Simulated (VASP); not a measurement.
**Zr2Si4GePd: relaxation of cell and atoms with PBE**

Crystal: Zr2Si4GePd.

```
Zr Si Ge Pd
1.0
     4.86760    0.00000    0.00000
     0.00000    4.86760    0.00000
     0.00000    0.00000    5.63574
Zr Si Ge Pd
2 4 1 1
Direct
  0.50000 0.50000 0.50000
  0.00000 0.00000 0.50000
  0.00000 0.50000 0.21961
  0.50000 0.00000 0.21961
  0.00000 0.50000 0.78039
  0.50000 0.00000 0.78039
  0.50000 0.50000 0.00000
  0.00000 0.00000 0.00000
```

The cell was generated, and may not be a known phase.

```yaml
Program: VASP 6.6.1
Task: relaxation of cell and atoms
Functional: PBE
Potentials_or_basis: VASP PAW PBE potentials, release 64 (Zr_sv, Si, Ge_d, Pd)
Cutoff: 500 eV
k_mesh: 6 × 6 × 6
Occupations: gaussian, width 0.1 eV
Spin: no spin polarisation
Dipole_correction: no
Further_INCAR_settings: ALGO = Normal; EDIFF = 1e-07; IBRION = 2; EDIFFG = -0.01; NSW = 100; ISIF = 3
```

```
Relaxed volume                        : 16.76 Å³/atom
Relaxed cell                          : a = 4.885 Å, b = 4.885 Å, c = 5.620 Å, α = 90.00°, β = 90.00°, γ = 90.00°
Space group after relaxing (to 0.1 Å) : P4/mmm (No. 123)
Energy gained by relaxing             : 0.5 meV/atom
Ionic steps                           : 5
Pressure after relaxing               : 0.0 GPa
Largest force after relaxing          : 0.003 eV/Å
Band gap on the k mesh                : zero (bands 32 and 33 overlap by 0.76 eV)
```

Forces in eV/Å, atoms in the order of the input:
```
Zr   0.000  0.000  0.000
Zr   0.000  0.000  0.000
Si   0.000  0.000 -0.003
Si   0.000  0.000 -0.003
Si   0.000  0.000  0.003
Si   0.000  0.000  0.003
Ge   0.000  0.000  0.000
Pd   0.000  0.000  0.000
```

Step by step:
```
step  energy change (eV)  largest force (eV/Å)  pressure (GPa)  volume (Å³)
   1              0.0000                0.1020            0.35       133.53
   2             -0.0033                0.0310           -0.16       134.23
   3             -0.0034                0.0229           -0.22       134.31
   4             -0.0035                0.0111            0.16       133.95
   5             -0.0036                0.0031            0.00       134.10
```

Final structure:
```
Zr Si Ge Pd
1.0
     4.88472    0.00000    0.00000
     0.00000    4.88472    0.00000
     0.00000    0.00000    5.62004
Zr Si Ge Pd
2 4 1 1
Direct
  0.50000 0.50000 0.50000
  0.00000 0.00000 0.50000
  0.00000 0.50000 0.21845
  0.50000 0.00000 0.21845
  0.00000 0.50000 0.78155
  0.50000 0.00000 0.78155
  0.50000 0.50000 0.00000
  0.00000 0.00000 0.00000
```

Levels at points of the mesh, in eV from the Fermi level:
| k point | band 30 | band 31 | band 32 | band 33 | band 34 | band 35 |
| --- | --- | --- | --- | --- | --- | --- |
| (0.00, 0.00, 0.00) | -0.89 | -0.35 | -0.35 | 0.71 | 1.12 | 1.12 |
| (0.50, 0.00, 0.00) | -0.72 | -0.65 | 0.35 | 0.46 | 0.53 | 0.91 |
| (0.50, 0.50, 0.00) | -1.18 | -0.57 | 0.05 | 2.10 | 2.10 | 2.54 |
| (0.00, 0.00, 0.50) | -0.81 | -0.65 | -0.65 | -0.41 | 1.24 | 1.34 |
| (0.50, 0.00, 0.50) | -1.15 | -0.31 | -0.29 | -0.23 | 0.11 | 1.96 |
| (0.50, 0.50, 0.50) | -0.27 | -0.15 | -0.07 | 1.00 | 1.00 | 1.46 |

Wall time 13 min on 1 thread of Oxide Virtual Turin-like Processor, on a shared host, peak memory 0.32 GiB.
